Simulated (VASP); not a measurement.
# CdTe (F-43m) in VASP: notebook, part 2 of 2

VASP 6.6.1.

## (5) Elastic constants, PBEsol

This run uses another cell than the first one, of 31.55 Å³/atom.

File INCAR:

```
PREC = Accurate
ENCUT = 600
EDIFF = 1E-8
ISMEAR = 0
SIGMA = 0.01
LREAL = F
LASPH = T
NELM = 80
ALGO = Normal
ISIF = 3
LWAVE = F
LCHARG = F
GGA = PS
NBANDS = 16
IBRION = 6
NFREE = 2
POTIM = 0.015
NSW = 1
```

File KPOINTS:

```
regular mesh
0
Gamma
  6 6 6
```

File POSCAR:

```
CdTe
1.0
    0.0000000000      3.1598816590      3.1598816590
    3.1598816590      0.0000000000      3.1598816590
    3.1598816590      3.1598816590      0.0000000000
Cd Te
1 1
Direct
    0.0000000000      0.0000000000      0.0000000000
    0.7500000000      0.7500000000      0.7500000000
```

Potentials or basis: VASP PAW PBE potentials, release 64 (Cd, Te).

Run with:

```bash
$ cat potpaw_PBE.64/Cd/POTCAR potpaw_PBE.64/Te/POTCAR > POTCAR
$ mpirun -np 1 vasp_std > vasp.out
```

OUTCAR:

```text
PREC = Accurate
   ENCUT = 600
   EDIFF = 1E-8
   ISMEAR = 0
   LREAL = F
   LASPH = T
   NELM = 80
   ISIF = 3
   GGA = PS
   IBRION = 6
   NFREE = 2
   POTIM = 0.015
   NSW = 1

 ion  position               nearest neighbor table
   1  0.000  0.000  0.000-   2 2.74   2 2.74   2 2.74   2 2.74
   2  0.750  0.750  0.750-   1 2.74   1 2.74   1 2.74   1 2.74

  LATTYP: Found a face centered cubic cell.
 ALAT       =     6.3197633180

  Lattice vectors:

 A1 = (   0.0000000000,   3.1598816590,   3.1598816590)
 A2 = (   3.1598816590,   0.0000000000,   3.1598816590)
 A3 = (   3.1598816590,   3.1598816590,   0.0000000000)

Analysis of symmetry for initial positions (statically):
=====================================================================
 Subroutine PRICEL returns:
 Original cell was already a primitive cell.

 Routine SETGRP: Setting up the symmetry group for a
 face centered cubic supercell.

 Subroutine GETGRP returns: Found 24 space group operations
 (whereof 24 operations were pure point group operations)
 out of a pool of 48 trial point group operations.

The static configuration has the point symmetry T_d .

Analysis of symmetry for dynamics (positions and initial velocities):
=====================================================================
 Subroutine PRICEL returns:
 Original cell was already a primitive cell.

 Routine SETGRP: Setting up the symmetry group for a
 face centered cubic supercell.
[... 809 lines left out ...]
  in kB       41.7894475     41.8493969     41.8493969      0.0000000     -3.3839454      0.0000000
  external PRESSURE =      41.8294138 kB  Pullay stress =       0.0000000 kB
[... 17 lines left out ...]
  FREE ENERGIE OF THE ION-ELECTRON SYSTEM (eV)
  ---------------------------------------------------
  free  energy   TOTEN  =        -5.4160035849 eV

  energy  without entropy=       -5.4160035849  energy(sigma->0) =       -5.41600358

 INTERNAL STRAIN TENSORS FROM STRAINED CELLS
 ============================================

 INTERNAL STRAIN TENSOR FOR ION    1 for displacements in x,y,z  (eV/Angst):
          X           Y           Z          XY          YZ          ZX
  --------------------------------------------------------------------------------
  x    -0.00000    -0.00000     0.00000     0.00000    -8.88393    -0.00000
  y    -0.00000    -0.00000    -0.00000     0.00000     0.00000    -8.88398
  z    -0.00000    -0.00000     0.00000    -8.88415     0.00000     0.00000

 INTERNAL STRAIN TENSORS FROM DISPLACED ATOMS
 ============================================

 INTERNAL STRAIN TENSOR FOR ION    1 for displacements in x,y,z  (eV/Angst):
          X           Y           Z          XY          YZ          ZX
  --------------------------------------------------------------------------------
  x    -0.00000     0.00000     0.00000     0.00000    -8.88377     0.00000
  y     0.00000    -0.00000     0.00000     0.00000     0.00000    -8.88377
  z     0.00000     0.00000    -0.00000    -8.88377     0.00000     0.00000

 INTERNAL STRAIN TENSOR FOR ION    2 for displacements in x,y,z  (eV/Angst):
          X           Y           Z          XY          YZ          ZX
  --------------------------------------------------------------------------------
  x    -0.00000    -0.00000    -0.00000     0.00000     8.90937     0.00000
  y     0.00000     0.00000     0.00000     0.00000     0.00000     8.90937
  z    -0.00000    -0.00000    -0.00000     8.90937     0.00000     0.00000

 Eigenvectors and eigenvalues of the dynamical matrix
 ----------------------------------------------------

   1 f  =    4.906856 THz    30.830687 2PiTHz  163.675103 cm-1    20.293117 meV
             X         Y         Z           dx          dy          dz
      0.000000  0.000000  0.000000     0.000000    0.729534    0.000000
      4.739822  4.739822  4.739822     0.000000   -0.683944    0.000000
[... 21 lines left out ...]
   6 f/i=    0.002840 THz     0.017845 2PiTHz    0.094737 cm-1     0.011746 meV
             X         Y         Z           dx          dy          dz
      0.000000  0.000000  0.000000     0.000000    0.000000   -0.683944
      4.739822  4.739822  4.739822     0.000000    0.000000   -0.729534

--------------------------------------------------------------------------------------------------------

 ELASTIC MODULI CONTR FROM IONIC RELAXATION (kBar)
 Direction    XX          YY          ZZ          XY          YZ          ZX
 --------------------------------------------------------------------------------
 XX          -0.0000     -0.0000     -0.0000      0.0000      0.0000     -0.0000
 YY          -0.0000     -0.0000     -0.0000      0.0000      0.0000     -0.0000
 ZZ          -0.0000     -0.0000     -0.0000      0.0000      0.0000     -0.0000
 XY           0.0000      0.0000      0.0000   -341.3585      0.0000      0.0000
 YZ           0.0000      0.0000      0.0000      0.0000   -341.3585      0.0000
 ZX          -0.0000     -0.0000     -0.0000      0.0000      0.0000   -341.3585
 --------------------------------------------------------------------------------

 TOTAL ELASTIC MODULI (kBar)
 Direction    XX          YY          ZZ          XY          YZ          ZX
 --------------------------------------------------------------------------------
 XX         653.8355    518.4694    518.4694      0.0000      0.0000     -0.0000
 YY         518.4694    653.8355    518.4694      0.0000      0.0000     -0.0000
 ZZ         518.4694    518.4694    653.8355      0.0000      0.0000     -0.0000
 XY           0.0000      0.0000      0.0000    176.9092     -0.0000      0.0000
 YZ           0.0000      0.0000      0.0000     -0.0000    176.9092      0.0000
 ZX          -0.0000     -0.0000     -0.0000      0.0000      0.0000    176.9092
 --------------------------------------------------------------------------------
```

stdout:

```text
POSCAR found type information on POSCAR CdTe
 POSCAR found :  2 types and       2 ions
 scaLAPACK will be used
 -----------------------------------------------------------------------------
|                                                                             |
|                                                                             |
|     You enforced a specific xc type in the INCAR file but a different       |
|     I HOPE YOU KNOW WHAT YOU ARE DOING!                                     |
|                                                                             |
[... 33 lines left out ...]
 Finite differences progress:
 bond charge predicted
 Finite differences progress:
 bond charge predicted
 Finite differences progress:
 bond charge predicted
 Finite differences progress:
 bond charge predicted
 Finite differences progress:
 bond charge predicted
 Finite differences progress:
```

It took 18 min on 1 thread of Intel Xeon 8259CL, shared host; peak memory 0.31 GiB.

What came out:

```yaml
Elastic_constants_C11_C12_C44: 70, 56, 18 GPa
Voigt_bulk_modulus: 61 GPa
Highest_phonon_frequency_at_Γ_LO-TO_splitting_left_out: 164 cm⁻¹
```

Phonon frequencies in cm⁻¹ (negative: imaginary):
| q point | frequencies |
| --- | --- |
| (0.000, 0.000, 0.000) | 0 0 0 164 164 164 |

Elastic tensor in Voigt notation (GPa, in the Cartesian axes of the cell as first typed):
```
70 56 56  0  0  0
56 70 56  0  0  0
56 56 70  0  0  0
 0  0  0 18  0  0
 0  0  0  0 18  0
 0  0  0  0  0 18
```

Clamped-ion elastic tensor (GPa):
```
70 56 56  0  0  0
56 70 56  0  0  0
56 56 70  0  0  0
 0  0  0 52  0  0
 0  0  0  0 52  0
 0  0  0  0  0 52
```

On the elastic constants: the cell is under a pressure of 4.2 GPa, the mean of the first three numbers on the first "in kB" line of OUTCAR. That line isn't among those quoted here. VASP's IBRION = 6 tables leave the pressure out of the nine constants of the upper-left block (C11, C12, …, C33). This is a convention, and it matters only for a stressed cell: the moduli and the test of stability need the slopes of stress against strain, which include it. So 4.2 GPa was added to those nine, and the others, such as C44, are unchanged. That makes C11 70 GPa in place of 65, and the Voigt bulk modulus 61 GPa in place of 56. The table in the OUTCAR excerpt is as VASP printed it.

Caveat: the cell is under stress, which shifts elastic constants; the PAW data sets were made with another functional, which shifts forces and pressure a little; spin-orbit coupling is left out, which moves the levels of the heavy elements.

## (6) Elastic constants, PBEsol

This run uses another cell than the first one, of 32.72 Å³/atom.

Changes to INCAR since step 5:

```diff
@@ -7,3 +7,3 @@
 LASPH = T
-NELM = 80
+NELM = 60
 ALGO = Normal
```

File KPOINTS:

```
Automatic mesh
0
Gamma
  6 6 6
```

File POSCAR:

```
CdTe
1.0
    0.0000000000      3.1984000893      3.1984000893
    3.1984000893      0.0000000000      3.1984000893
    3.1984000893      3.1984000893      0.0000000000
Cd Te
1 1
Direct
    0.0000000000      0.0000000000      0.0000000000
    0.7500000000      0.7500000000      0.7500000000
```

Potentials or basis: VASP PAW PBE potentials, release 64 (Cd, Te).

Run with:

```bash
$ cat potpaw_PBE.64/Cd/POTCAR potpaw_PBE.64/Te/POTCAR > POTCAR
$ mpirun -np 1 vasp_std > vasp.out
```

OUTCAR:

```text
PREC = Accurate
   ENCUT = 600
   EDIFF = 1E-8
   ISMEAR = 0
   LREAL = F
   LASPH = T
   NELM = 60
   ISIF = 3
   GGA = PS
   IBRION = 6
   NFREE = 2
   POTIM = 0.015
   NSW = 1

 ion  position               nearest neighbor table
   1  0.000  0.000  0.000-   2 2.77   2 2.77   2 2.77   2 2.77
   2  0.750  0.750  0.750-   1 2.77   1 2.77   1 2.77   1 2.77
[... 896 lines left out ...]
             X         Y         Z           dx          dy          dz
      0.000000  0.000000  0.000000    -0.000000   -0.000000   -0.728864
      4.797600  4.797600  4.797600    -0.000000    0.000000    0.684658
[... 21 lines left out ...]
   6 f/i=    0.001843 THz     0.011578 2PiTHz    0.061468 cm-1     0.007621 meV
             X         Y         Z           dx          dy          dz
      0.000000  0.000000  0.000000     0.074214   -0.197516    0.651334
      4.797600  4.797600  4.797600     0.079006   -0.210269    0.693389

--------------------------------------------------------------------------------------------------------

 ELASTIC MODULI CONTR FROM IONIC RELAXATION (kBar)
 Direction    XX          YY          ZZ          XY          YZ          ZX
 --------------------------------------------------------------------------------
 XX          -0.0000     -0.0000     -0.0000     -0.0000     -0.0000      0.0000
 YY          -0.0000     -0.0000     -0.0000     -0.0000     -0.0000     -0.0000
 ZZ          -0.0000     -0.0000     -0.0000     -0.0000     -0.0000      0.0000
 XY          -0.0000     -0.0000     -0.0000   -260.8738     -0.0000     -0.0000
 YZ          -0.0000     -0.0000     -0.0000     -0.0000   -260.8738      0.0000
 ZX           0.0000     -0.0000      0.0000     -0.0000      0.0000   -260.8738
 --------------------------------------------------------------------------------

 TOTAL ELASTIC MODULI (kBar)
 Direction    XX          YY          ZZ          XY          YZ          ZX
 --------------------------------------------------------------------------------
 XX         594.7449    441.1774    441.1774      0.0000     -0.0000     -0.0000
 YY         441.1774    594.7449    441.1774     -0.0000      0.0000     -0.0000
 ZZ         441.1774    441.1774    594.7449     -0.0000     -0.0000      0.0000
 XY           0.0000     -0.0000     -0.0000    189.0372     -0.0000     -0.0000
 YZ          -0.0000      0.0000     -0.0000     -0.0000    189.0372      0.0000
 ZX          -0.0000     -0.0000      0.0000     -0.0000      0.0000    189.0372
 --------------------------------------------------------------------------------
```

OSZICAR:

```text
N       E                     dE             d eps       ncg     rms          rms(c)
DAV:   1     0.112148626580E+03    0.11215E+03   -0.92194E+03   512   0.111E+03
DAV:   2    -0.167487692838E+01   -0.11382E+03   -0.10692E+03   584   0.250E+02
[... 203 lines left out ...]
DAV:   2    -0.546237137438E+01   -0.56128E-03   -0.67222E-03  1608   0.448E-01    0.859E-02
DAV:   3    -0.546234317396E+01    0.28200E-04   -0.12353E-04  2056   0.731E-02    0.355E-02
DAV:   4    -0.546234285612E+01    0.31784E-06   -0.93501E-06  1736   0.215E-02    0.150E-02
DAV:   5    -0.546234297650E+01   -0.12038E-06   -0.90638E-07  1896   0.634E-03    0.413E-03
DAV:   6    -0.546234300277E+01   -0.26270E-07   -0.10073E-07  1904   0.183E-03    0.823E-04
DAV:   7    -0.546234300407E+01   -0.12994E-08   -0.15340E-08  1368   0.846E-04
  17 F= -.54623430E+01 E0= -.54623430E+01  d E =-.166452E-18
```

Run time: 17 min. Hardware: 1 thread of Intel Xeon 8259CL, shared host; peak memory 0.33 GiB.

What came out:

```
Elastic constants C11, C12, C44                         : 62, 46, 19 GPa
Voigt bulk modulus                                      : 51 GPa
Highest phonon frequency at Γ, LO-TO splitting left out : 154 cm⁻¹
```

Phonon frequencies in cm⁻¹ (negative: imaginary):
```tsv
q point	frequencies
(0.000, 0.000, 0.000)	0 0 0 154 154 154
```

Elastic tensor in Voigt notation (GPa, in the Cartesian axes of the cell as first typed):
```
62 46 46  0  0  0
46 62 46  0  0  0
46 46 62  0  0  0
 0  0  0 19  0  0
 0  0  0  0 19  0
 0  0  0  0  0 19
```

Clamped-ion elastic tensor (GPa):
```
62 46 46  0  0  0
46 62 46  0  0  0
46 46 62  0  0  0
 0  0  0 45  0  0
 0  0  0  0 45  0
 0  0  0  0  0 45
```

On the elastic constants: here the cell is under a pressure of 2.1 GPa, so 2.1 GPa was added to the nine constants of the upper-left block (C11, C12, …, C33). That makes C11 62 GPa in place of 59, and the Voigt bulk modulus 51 GPa in place of 49. The table in the OUTCAR excerpt is as VASP printed it.

Caveat: the cell is under stress, which shifts elastic constants; the PAW data sets were made with another functional, which shifts forces and pressure a little; spin-orbit coupling is left out, which moves the levels of the heavy elements.
